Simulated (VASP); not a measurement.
Input of a VASP 6.6.1 run:

File INCAR:

```
  ALGO = Normal
  EDIFF = 1E-7
  EDIFFG = -0.005
  ENCUT = 500
  GGA = PE
  GGA_COMPAT = F
  IBRION = 2
  ISIF = 3
  ISMEAR = 0
  LASPH = T
  LCHARG = F
  LREAL = F
  LWAVE = F
  NELM = 120
  NELMIN = 4
  NSW = 100
  PREC = Accurate
  SIGMA = 0.1
```

Contents of KPOINTS:

```
k-points
0
Gamma
  18 18 18
```

The input POSCAR:

```
Pd
1.0
    0.0000000000      1.9758862550      1.9758862550
    1.9758862550      0.0000000000      1.9758862550
    1.9758862550      1.9758862550      0.0000000000
Pd
1
Direct
    0.0000000000      0.0000000000      0.0000000000
```

Potentials or basis: VASP PAW PBE potentials, release 64 (Pd).

Run with:

```bash
$ cat potpaw_PBE.64/Pd/POTCAR > POTCAR
$ mpirun -np 1 vasp_std > vasp.out
```

Task: Predict the space group after relaxing (to 0.1 Å).

Result: Fm-3m (No. 225).

Task: Predict the relaxed volume.

Result: 15.29 Å³/atom.

Task: What does it give for the relaxed cell?

Result: a = 2.786 Å, b = 2.786 Å, c = 2.786 Å, α = 60.00°, β = 60.00°, γ = 60.00°.

The path:
```
step  energy change (eV)  largest force (eV/Å)  pressure (GPa)  volume (Å³)
   1              0.0000                0.0000           -1.44        15.43
   2              0.0004                0.0000            1.96        15.12
   3             -0.0006                0.0000            0.01        15.29
```

Timing: the PBE cell relaxation behind this took 37 s (wall time) on one MPI rank of Intel Xeon 8481C. The host was shared with other jobs, which can slow a run.
